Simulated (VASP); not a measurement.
# SiF2 in VASP: further runs

SiF2 is run at these levels: PBEsol; tasks: single point, relaxation of the atoms.

Program: VASP 6.6.1. These are calculated values, not measurements. Logs are shortened: lines on timing, memory, paths and dates and some standing lists are left out, and cuts for length are marked.

### Step 1. The cell of the first run

The cell holds a molecule in a box, 3 atoms: a = 15.000 Å, b = 15.500 Å, c = 16.000 Å, α = 90.00°, β = 90.00°, γ = 90.00°.

### Step 2. Single point, PBEsol

INCAR reads:

```
  PREC = Accurate
  ENCUT = 520
  EDIFF = 1E-6
  ISMEAR = 0
  SIGMA = 0.005
  LREAL = F
  LASPH = T
  NELM = 80
  ALGO = Normal
  ISIF = 2
  LWAVE = F
  LCHARG = F
  GGA = PS
  NBANDS = 16
  ISYM = 0
```

KPOINTS reads:

```
regular mesh
0
Gamma
  1 1 1
```

POSCAR reads:

```
SiF2
1.0
   15.0000000000      0.0000000000      0.0000000000
    0.0000000000     15.5000000000      0.0000000000
    0.0000000000      0.0000000000     16.0000000000
Si F
1 2
Direct
    0.4994318257      0.4993817044      0.4573446562
    0.5830556977      0.5013688777      0.5203444568
    0.4175124766      0.4992494178      0.5223108869
```

Potentials or basis: VASP PAW PBE potentials, release 64 (Si, F).

Run with:

```
$ cat potpaw_PBE.64/Si/POTCAR potpaw_PBE.64/F/POTCAR > POTCAR
$ mpirun -np 1 vasp_gam > vasp.out
```

OUTCAR:

```text
PREC = Accurate
   ENCUT = 520
   EDIFF = 1E-6
   ISMEAR = 0
   LREAL = F
   LASPH = T
   NELM = 80
   ISIF = 2
   GGA = PS
   ISYM = 0

 ion  position               nearest neighbor table
   1  0.499  0.499  0.457-   3 1.61   2 1.61
   2  0.583  0.501  0.520-   1 1.61
   3  0.418  0.499  0.522-   1 1.61

IMPORTANT INFORMATION: All symmetrisations will be switched off!
NOSYMM: (Re-)initialisation of all symmetry stuff for point group C_1.

----------------------------------------------------------------------------------------

                                     Primitive cell

  volume of cell :    3720.0000

  direct lattice vectors                    reciprocal lattice vectors
    15.000000000  0.000000000  0.000000000     0.066666667  0.000000000  0.000000000
     0.000000000 15.500000000  0.000000000     0.000000000  0.064516129  0.000000000
     0.000000000  0.000000000 16.000000000     0.000000000  0.000000000  0.062500000

  length of vectors
    15.000000000 15.500000000 16.000000000     0.066666667  0.064516129  0.062500000

  position of ions in fractional coordinates (direct lattice)
     0.499431826  0.499381704  0.457344656
     0.583055698  0.501368878  0.520344457
     0.417512477  0.499249418  0.522310887

  ion indices of the primitive-cell ions
   primitive index   ion index
                 1           1
                 2           2
                 3           3

----------------------------------------------------------------------------------------

 KPOINTS: regular mesh

Automatic generation of k-mesh.
 Grid dimensions read from file:
 generate k-points for:    1    1    1

 Generating k-lattice:

  Cartesian coordinates                     Fractional coordinates (reciprocal lattice)
     0.066666667  0.000000000  0.000000000     1.000000000  0.000000000  0.000000000
     0.000000000  0.064516129  0.000000000     0.000000000  1.000000000  0.000000000
     0.000000000  0.000000000  0.062500000     0.000000000  0.000000000  1.000000000

  Length of vectors
     0.066666667  0.064516129  0.062500000

  Shift w.r.t. Gamma in fractional coordinates (k-lattice)
     0.000000000  0.000000000  0.000000000

 Subroutine IBZKPT returns following result:
 ===========================================

 Found      1 irreducible k-points:

 Following reciprocal coordinates:
            Coordinates               Weight
  0.000000  0.000000  0.000000      1.000000
   k-points           NKPTS =      1   k-points in BZ     NKDIM =      1   number of bands    NBANDS=     16
   number of dos      NEDOS =    301   number of ions     NIONS =      3
   total plane-waves  NPLWV = ******
   dimension x,y,z NGX =   112 NGY =  120 NGZ =  120
   dimension x,y,z NGXF=   224 NGYF=  240 NGZF=  240
   ions per type =               1   2
   NGX,Y,Z   is equivalent  to a cutoff of  12.41, 12.87, 12.47 a.u.
   NGXF,Y,Z  is equivalent  to a cutoff of  24.83, 25.74, 24.94 a.u.
 SYSTEM =  unknown system
   PREC   = accura    normal or accurate (medium, high low for compatibility)
   ISTART =      0    job   : 0-new  1-cont  2-samecut
   ICHARG =      2    charge: 1-file 2-atom 10-const
   ISPIN  =      1    spin polarized calculation?
   LNONCOLLINEAR =      F non collinear calculations
   LSORBIT =      F    spin-orbit coupling
   LASPH  =      T    aspherical Exc in radial PAW
   ENCUT  =  520.0 eV  38.22 Ry    6.18 a.u.  27.89 28.82 29.75*2*pi/ulx,y,z
   NELM   =     80;   NELMIN=  2; NELMDL= -5     # of ELM steps
   EDIFF  = 0.1E-05   stopping-criterion for ELM
   LREAL  =      F    real-space projection
   EDIFFG = 0.1E-04   stopping-criterion for IOM
   NSW    =      0    number of steps for IOM
   IBRION =     -1    ionic relax: 0-MD 1-quasi-New 2-CG
   NFREE  =      0    steps in history (QN), initial steepest desc. (CG)
   ISIF   =      2    stress and relaxation
   ISYM   =      0    0-nonsym 1-usesym 2-fastsym
   POTIM  = 0.5000    time-step for ionic-motion
   TEBEG  =    0.0;   TEEND  =   0.0 temperature during run
   PSTRESS=    0.0 pullay stress
   NELECT =      18.0000    total number of electrons
   NUPDOWN=      -1.0000    fix difference up-down
   EMIN   =  10.00;   EMAX   =-10.00  energy-range for DOS
   EFERMI =   0.00;   METHOD = LEGACY
   ISMEAR =     0;   SIGMA  =   0.01  broadening in eV -4-tet -1-fermi 0-gaus
   EFERMI_NEDOS =   21; number of points for ismear=-14 and -15
   IALGO  =     38    algorithm
   IMIX   =      4    mixing-type and parameters
     AMIX     =   0.40;   BMIX     =  1.00
     AMIX_MAG =   1.60;   BMIX_MAG =  1.00
  volume/ion in A,a.u.               =    1240.00      8367.93
  Fermi-wavevector in a.u.,A,eV,Ry     =   0.276897  0.523259  1.043184  0.076672
  Thomas-Fermi vector in A             =   1.122052
   LORBIT       =      0    0 simple, 1 ext, 2 COOP (PROOUT), +10 PAW based schemes
   GGA     = PS    functional components
   LHFCALC =     F    Hartree Fock is set to
   AEXX    =    0.0000 exact exchange contribution
   IVDW    =     0    specifies the selected vdW correction
   LEPSILON=     F    determine dielectric tensor
   LRPA    =     F    only Hartree local field effects (RPA)
 non-spin polarized calculation
 Gauss-broadening in eV      SIGMA  =   0.01
  energy-cutoff  :      520.00
  volume of cell :     3720.00
 maximum number of plane-waves:     50071
 NGX is ok and might be reduce to   112
   NGX = 55   NGY = 57   NGZ = 59

 number of electron      18.0000010 magnetization

 Free energy of the ion-electron system (eV)
  ---------------------------------------------------
  ext. energy  EPLUGINS =         0.00000000
  ---------------------------------------------------
  free energy    TOTEN  =       -15.67757104 eV

  energy without entropy =      -15.67757104  energy(sigma->0) =      -15.67757104

 E-fermi :  -7.0480     XC(G=0):  -0.2742

 val. band max:       -7.1119245840   @ k =   0.0000   0.0000   0.0000
 cond. band min:      -2.9883652931   @ k =   0.0000   0.0000   0.0000
 fundamental gap:      4.1235592909
 Fermi energy:        -7.0480203918

 k-point     1 :       0.0000    0.0000    0.0000
  band No.  band energies     occupation
      1     -30.2028      2.00000
      2     -29.6439      2.00000
      3     -13.7446      2.00000
      4     -11.9981      2.00000
      5     -11.2295      2.00000
      6     -11.2093      2.00000
      7     -10.4633      2.00000
      8      -9.9620      2.00000
      9      -7.1119      2.00000
     10      -2.9884      0.00000
     11      -0.6817      0.00000
     12      -0.3314      0.00000
     13      -0.0341      0.00000
     14       0.4603      0.00000
     15       0.5530      0.00000
     16       0.6223      0.00000

------------------------ aborting loop because EDIFF is reached ----------------------------------------

  FORCE on cell =-STRESS in cart. coord.  units (eV):
  Direction    XX          YY          ZZ          XY          YZ          ZX
  --------------------------------------------------------------------------------------
  -------------------------------------------------------------------------------------
  Total        0.4329968     -0.0912088      0.2519410      0.0070430      0.0051127     -0.0024166
  in kB        0.1864886     -0.0392830      0.1085092      0.0030334      0.0022020     -0.0010408
  external PRESSURE =       0.0852383 kB  Pullay stress =       0.0000000 kB

 VOLUME and BASIS-vectors are now :
 -----------------------------------------------------------------------------
  energy-cutoff  :      520.00
  volume of cell :     3720.00
      direct lattice vectors                 reciprocal lattice vectors
    15.000000000  0.000000000  0.000000000     0.066666667  0.000000000  0.000000000
     0.000000000 15.500000000  0.000000000     0.000000000  0.064516129  0.000000000
     0.000000000  0.000000000 16.000000000     0.000000000  0.000000000  0.062500000

 POSITION                                       TOTAL-FORCE (eV/Angst)
 -----------------------------------------------------------------------------------
      7.49148      7.74042      7.31751        -0.003883     -0.004720     -0.341851
      8.74584      7.77122      8.32551         0.214781      0.005452      0.166602
      6.26269      7.73837      8.35697        -0.210898     -0.000731      0.175249
 -----------------------------------------------------------------------------------
    total drift:                               -0.000964     -0.000388      0.000133

  FREE ENERGIE OF THE ION-ELECTRON SYSTEM (eV)
  ---------------------------------------------------
  free  energy   TOTEN  =       -15.6775710351 eV

  energy  without entropy=      -15.6775710351  energy(sigma->0) =      -15.67757104
```

It took 4.9 min on 1 thread of Intel Xeon Platinum 8488C (Sapphire Rapids), shared host; peak memory 2.2 GiB.

Results:

```
Free energy                     : -15.6776 eV
Largest force                   : 0.342 eV/Å
Gap between the frontier levels : 4.12 eV
```

Forces in eV/Å, atoms in the order of the input:
```
Si  -0.004 -0.005 -0.342
F    0.215  0.005  0.167
F   -0.211 -0.001  0.175
```

Caveat: the PAW data sets were made with another functional, which shifts forces and pressure a little.

### Step 3. Relaxation of the atoms, PBEsol

INCAR reads:

```
SYSTEM = SiF2
PREC = Accurate ; ENCUT = 520
EDIFF = 1E-6 ; ISMEAR = 0
SIGMA = 0.005 ; LREAL = .False.
LASPH = .True. ; NELM = 100
ALGO = Normal ; ISIF = 2
LWAVE = .False. ; LCHARG = .False.
GGA = PS ; IBRION = 2
NSW = 100 ; EDIFFG = -0.01
ISYM = 0
```

KPOINTS reads:

```
Automatic mesh
0
Gamma
  1 1 1
  0 0 0
```

POSCAR reads:

```
SiF2
1.0
   15.0000000000      0.0000000000      0.0000000000
    0.0000000000     15.5000000000      0.0000000000
    0.0000000000      0.0000000000     16.0000000000
Si F
1 2
Direct
    0.5011452656      0.4994289404      0.4590852744
    0.5821286678      0.5013349585      0.5188195017
    0.4167260666      0.4992361011      0.5220952239
```

Potentials or basis: VASP PAW PBE potentials, release 64 (Si, F).

Run with:

```
$ cat potpaw_PBE.64/Si/POTCAR potpaw_PBE.64/F/POTCAR > POTCAR
$ mpirun -np 1 vasp_gam > vasp.out
```

It took 40 min on 1 thread of Intel Xeon Platinum 8488C (Sapphire Rapids), shared host; peak memory 2.1 GiB.

Results (log left out):

```yaml
Free_energy: -15.6800 eV
Energy_gained_by_relaxing: 29.4 meV/atom
Ionic_steps: 14
Largest_force_after_relaxing: 0.008 eV/Å
Gap_between_the_frontier_levels: 4.12 eV
```

Forces on the atoms (eV/Å):
```
Si   0.005  0.000  0.006
F   -0.003  0.000 -0.006
F   -0.001  0.000  0.000
```

Step by step:
```
step  energy change (eV)  largest force (eV/Å)  pressure (GPa)
   1              0.0000                2.6057            0.05
   2              0.2200                3.0879           -0.08
   3             -0.0873                0.1651            0.00
   4             -0.0874                0.1552            0.00
   5             -0.0874                0.1601            0.00
   6             -0.0874                0.1832           -0.01
   7             -0.0878                0.0669           -0.01
   8             -0.0880                0.0537           -0.01
   9             -0.0880                0.0630           -0.01
  10             -0.0880                0.0847           -0.01
  11             -0.0881                0.0534           -0.01
  12             -0.0882                0.0273            0.00
  13             -0.0882                0.0289            0.00
  14             -0.0882                0.0077            0.00
```

Final structure:
```
Si F
1.0
    15.00000    0.00000    0.00000
     0.00000   15.50000    0.00000
     0.00000    0.00000   16.00000
Si F
1 2
Cartesian
  7.4911 7.7404 7.3128
  8.7520 7.7714 8.3274
  6.2569 7.7383 8.3598
```

Levels at points of the mesh, in eV from the valence-band top:
| k point | band 5 | band 6 | band 7 | band 8 | band 9 | band 10 | band 11 | band 12 | band 13 |
| --- | --- | --- | --- | --- | --- | --- | --- | --- | --- |
| (0.00, 0.00, 0.00) | -4.02 | -4.00 | -3.26 | -2.77 | 0.00 | 4.12 | 6.43 | 6.80 | 7.09 |

Caveat: the PAW data sets were made with another functional, which shifts forces and pressure a little.
